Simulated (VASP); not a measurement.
Crystal: MnO.

```
Mn O
1.0
     3.37170    0.00000    0.00000
    -1.68585    2.91998    0.00000
     0.00000    0.00000    5.38550
Mn O
2 2
Direct
  0.33333 0.66667 0.01096
  0.66667 0.33333 0.51096
  0.33333 0.66667 0.37547
  0.66667 0.33333 0.87547
```

Base run:

- Program: VASP 6.6.1
- Functional: PBE
- Potentials or basis: VASP PAW PBE potentials, release 64 (Mn_pv, O)
- Cutoff: 600 eV
- k mesh: 6 × 6 × 4
- Occupations: gaussian, width 0.1 eV
- Spin: collinear spin, ferromagnetic start
- Starting moments: [4.0, 4.0, 0.0, 0.0] μB

Its results: band gap on the k mesh zero (filled and empty bands overlap); pressure 6.4 GPa; net moment 9.99 μB per cell; site moments Mn +4.41; O +0.20 μB; largest force 0.652 eV/Å.

**Question.** The run is repeated on the same cell with these changes: spin from collinear spin, ferromagnetic start to collinear spin, antiferromagnetic start; moments at the start from [4.0, 4.0, 0.0, 0.0] to [4.0, -4.0, 0.0, 0.0]. What comes out?

**Answer.** Band gap on the k mesh zero (filled and empty bands overlap); pressure -0.1 GPa; net moment 0.00 μB per cell; site moments Mn +4.23, -4.23; O -0.07, +0.07 μB; largest force 0.115 eV/Å.

Caveats: semilocal functionals often make such compounds metallic where correlation or magnetic order opens a gap, which also shifts bond lengths; the stress differs along the axes, from 4 to 12 GPa (at least some runs); the run started ferromagnetic, and an antiferromagnetic order may lie lower in energy (at least some runs).

Cost: of two timed runs behind this (PBE single point; inputs of 4 atoms), the shorter took 90 s of wall time and the longer 2.1 min, on one MPI rank of Intel Xeon Platinum 8488C (Sapphire Rapids). Launch command: `mpirun -np 1 vasp_std > vasp.out`. The hosts were shared with other jobs.
